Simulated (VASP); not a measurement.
Wanted: the native input for a VASP 6.6.1 run.

* Task: relaxation of cell and atoms
* Functional: PBE
* Dispersion: D3(BJ)
* Potentials or basis: VASP PAW PBE potentials, release 64 (Te, Bi_d)
* Cutoff: 600 eV
* k mesh: 9 × 9 × 1
* Occupations: gaussian, width 0.03 eV
* Spin: no spin polarisation
* Further INCAR settings: ALGO = Normal; EDIFF = 1e-07; IBRION = 2; EDIFFG = -0.005; NSW = 90; ISIF = 3

The structure of Bi2Te3 lies in POSCAR:

```
Bi2Te3                                  
1.0
    4.3679492773     -0.0000000000      0.0000000000
   -2.1839746386      3.7827550356      0.0000000000
    0.0000000000      0.0000000000     35.7187570000
  Te              Bi            
     6     4
Direct
     0.0000000000000000    0.0000000000000000    0.2521227489889660
     0.6666666699999979    0.3333333300000021    0.3577311811848252
     0.3333333300000021    0.6666666699999979    0.4634343755147131
     0.6666666699999979    0.3333333300000021    0.5365656244852869
     0.3333333300000021    0.6666666699999979    0.6422688188151747
     0.0000000000000000    0.0000000000000000    0.7478772510110342
     0.3333333300000021    0.6666666699999979    0.3006332136928207
     0.0000000000000000    0.0000000000000000    0.4146200454811035
     0.0000000000000000    0.0000000000000000    0.5853799545188964
     0.6666666699999979    0.3333333300000021    0.6993667863071793
```

One way to write it, as run:

INCAR

```
  ALGO = Normal
  EDIFF = 1E-7
  EDIFFG = -0.005
  ENCUT = 600
  GGA = PE
  IBRION = 2
  ISIF = 3
  ISMEAR = 0
  IVDW = 12
  KPAR = 4
  LASPH = True
  LATTICE_CONSTRAINTS = .TRUE. .TRUE. .FALSE.
  LCHARG = False
  LREAL = False
  LWAVE = False
  NELM = 80
  NSW = 90
  PREC = Accurate
  SIGMA = 0.03
```

KPOINTS

```
k-points
0
Gamma
  9 9 1
```

Potentials or basis: VASP PAW PBE potentials, release 64 (Te, Bi_d).

Command:

```sh
$ cat potpaw_PBE.64/Te/POTCAR potpaw_PBE.64/Bi_d/POTCAR > POTCAR
$ mpirun -np 4 vasp_std > vasp.out
```

It gave:

```json
{"Energy gained by relaxing": "0.0 meV/atom", "Ionic steps": "4", "Largest force after relaxing": "0.004 eV/Å", "Band gap on the k mesh": "0.58 eV", "Dispersion energy per atom": "-0.403 eV"}
```

Caveat: spin-orbit coupling is left out, which moves the levels of the heavy elements.

Wall time 8.7 min on 4 MPI ranks on Intel(R) Xeon(R) 6975P-C (Granite Rapids), on a shared host, peak memory 1.1 GiB a rank.
